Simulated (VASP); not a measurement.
A run of VASP 6.6.1 is set up as follows.

The input POSCAR:

```
Mg2TeS
1.0
    4.2996756773      0.0000000000      0.0000000000
    0.0000000000      4.2996756773      0.0000000000
    0.0000000000      0.0000000000      6.0079188927
S Mg Te
1 2 1
Direct
    0.0000000000      0.0000000000      0.0000000000
    0.0000000000      0.5000000000      0.7855432514
    0.5000000000      0.0000000000      0.2144567486
    0.5000000000      0.5000000000      0.5000000000
```

Contents of INCAR.step1:

```
SYSTEM = Mg2TeS
PREC     = Accurate       ! precision mode
ENCUT    = 500            ! plane-wave cutoff, eV
EDIFF    = 1E-8           ! SCF threshold, eV
ISMEAR   = 0              ! smearing method
SIGMA    = 0.01           ! smearing width, eV
LREAL    = .FALSE.        ! projectors in reciprocal space
LASPH    = .TRUE.         ! aspherical terms in the spheres
NELM     = 60             ! most SCF steps
ALGO     = Normal         ! electronic algorithm
LWAVE    = .TRUE.         ! write WAVECAR
LCHARG   = .FALSE.        ! write CHGCAR
GGA      = CA             ! functional
```

Contents of INCAR.step2:

```
SYSTEM = Mg2TeS
PREC     = Accurate       ! precision mode
ENCUT    = 500            ! plane-wave cutoff, eV
EDIFF    = 1E-8           ! SCF threshold, eV
ISMEAR   = 0              ! smearing method
SIGMA    = 0.01           ! smearing width, eV
LREAL    = .FALSE.        ! projectors in reciprocal space
LASPH    = .TRUE.         ! aspherical terms in the spheres
NELM     = 1              ! most SCF steps
ALGO     = Exact          ! electronic algorithm
LWAVE    = .TRUE.         ! write WAVECAR
LCHARG   = .FALSE.        ! write CHGCAR
GGA      = CA             ! functional
NBANDS   = 38             ! bands
LOPTICS  = .TRUE.         ! frequency-dependent dielectric function
ISTART   = 1
```

INCAR.step3

```
SYSTEM = Mg2TeS
PREC     = Accurate       ! precision mode
ENCUT    = 500            ! plane-wave cutoff, eV
EDIFF    = 1E-8           ! SCF threshold, eV
ISMEAR   = 0              ! smearing method
SIGMA    = 0.01           ! smearing width, eV
LREAL    = .FALSE.        ! projectors in reciprocal space
LASPH    = .TRUE.         ! aspherical terms in the spheres
ALGO     = EVGW0          ! electronic algorithm
LWAVE    = .FALSE.        ! write WAVECAR
LCHARG   = .FALSE.        ! write CHGCAR
GGA      = CA             ! functional
NELMGW   = 1            
NBANDS   = 38             ! bands
ENCUTGW  = 60             ! cutoff of the response function
NOMEGA   = 48             ! frequency points
PRECFOCK = Fast         
ISTART   = 1            
NBANDSGW = 16
```

KPOINTS

```
regular mesh
0
G
  2 2 2
  0 0 0
```

Potentials or basis: VASP PAW LDA potentials, release 64 (S_GW, Mg_GW, Te_GW).

Command:

```sh
$ cat potpaw_LDA.64/S_GW/POTCAR potpaw_LDA.64/Mg_GW/POTCAR potpaw_LDA.64/Te_GW/POTCAR > POTCAR
$ cp INCAR.step1 INCAR
$ mpirun -np 1 vasp_std > vasp.out
$ cp INCAR.step2 INCAR
$ mpirun -np 1 vasp_std > vasp.out
$ cp INCAR.step3 INCAR
$ mpirun -np 1 vasp_std > vasp.out
```

Estimate the quasiparticle gap.

2.32 eV.

Predict the least direct quasiparticle gap.

2.40 eV.

Estimate the band gap on the k mesh, mean-field level.

1.45 eV, indirect (least direct gap 1.53 eV).

Caveat: the k points lie up to 0.73 Å⁻¹ apart; bands, screening cutoff and mesh are small and nothing is extrapolated, so the quasiparticle values aren't converged; spin-orbit coupling is left out, which moves the levels of the heavy elements. A k mesh can miss the band edges.

The VASP run behind this (4 atoms in its input) took 5.4 min on one MPI rank of Intel Xeon Platinum 8488C (Sapphire Rapids). The host was shared with other jobs, which can slow a run.
